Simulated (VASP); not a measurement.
A run of VASP 6.6.1:

INCAR

```
  ALGO = Normal
  DIPOL = 0.5 0.5 0.500
  EDIFF = 1E-6
  ENCUT = 400
  GGA = PE
  GGA_COMPAT = F
  IDIPOL = 3
  ISIF = 2
  ISMEAR = 0
  IVDW = 12
  LASPH = T
  LCHARG = F
  LDIPOL = T
  LREAL = F
  LWAVE = F
  NBANDS = 16
  NELM = 120
  NELMDL = -8
  PREC = Accurate
  SIGMA = 0.02
```

Contents of KPOINTS:

```
k-points
0
Gamma
  9 9 1
```

Contents of POSCAR:

```
ZnSe
1.0
    4.1380000000      0.0000000000      0.0000000000
   -2.0690000000      3.5836131208      0.0000000000
    0.0000000000      0.0000000000     28.0000000000
Zn Se
1 1
Direct
    0.3333333333      0.6666666667      0.5025535714
    0.6666666667      0.3333333333      0.4974464286
```

Potentials or basis: VASP PAW PBE potentials, release 64 (Zn, Se).

Run with:

```console
$ cat potpaw_PBE.64/Zn/POTCAR potpaw_PBE.64/Se/POTCAR > POTCAR
$ mpirun -np 1 vasp_std > vasp.out
```

Hardware: 1 thread of Intel(R) Xeon(R) Processor (Emerald Rapids) (shared host).

Question: How long does it take, and how much memory?

Answer: It took 100 s on 1 thread of Intel(R) Xeon(R) Processor (Emerald Rapids) (shared host), peak memory 0.4 GiB. Counts: scf iterations 24, k points 12.
